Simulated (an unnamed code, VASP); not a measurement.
## AlGa3As4: VASP beside the unnamed code

```
CELL_PARAMETERS angstrom
6.64836 -2.00629 -0.00258
6.64836 2.00629 -0.00258
-1.21144 0.00000 6.83446
ATOMIC_POSITIONS crystal
Al 0.00012 0.00012 0.00061
Ga 0.50028 0.50028 0.49988
Ga 0.24973 0.24973 0.74963
Ga 0.74996 0.74996 0.25011
As 0.56236 0.56236 0.18720
As 0.06234 0.06234 0.68772
As 0.81251 0.81251 0.93740
As 0.31269 0.31269 0.43745
```

Alike in both runs: task single point; functional r2SCAN; k mesh 6 × 6 × 4; no spin polarisation.

|  | VASP | unnamed code |
| --- | --- | --- |
| version | VASP 6.6.1 | unnamed code |
| potentials or method | VASP PAW PBE potentials, release 64 (Al, Ga_d, As) | plane waves, PAW |
| plane-wave cutoff (eV) | 550 | 500 |
| occupations | gaussian, width 0.01 eV | fixed |
| valence electrons in the cell | 62 | 102 |

|  | VASP | unnamed code | unnamed code less VASP |
| --- | --- | --- | --- |
| gap on the k mesh at the Fermi level (eV) | 1.20 | 1.22 | +0.016 |
| pressure (GPa) | 0.0 | 0.0 | -0.05 |
| rms of the force components (eV/Å) | 0.005 | 0.001 | -0.0042 |

VASP's potentials were made for PBE, not for r2SCAN. Atom by atom the forces differ by 0.006 eV/Å (rms over components). VASP's potentials hold 62 valence electrons a cell and the unnamed code's 102, so a difference there can come from the potentials and not from the codes.

How long it took:

|  | VASP | unnamed code |
| --- | --- | --- |
| wall time | not given | 34 s |
| run on | 1 core | 4 threads |
| processor | Intel Xeon Platinum 8488C (Sapphire Rapids) | Arm Neoverse V1 |
| launch command | `mpirun -np 1 vasp_std > vasp.out` | `dft run input.yaml --threads 4 --pin off --max-ram 6451MiB --backend cpu --events-out ev --progress --plain --runs-dir out` |

Each time is that of a single run on a shared host, so it is rough. A run may also have computed things that aren't shown. The unnamed code was a development build.
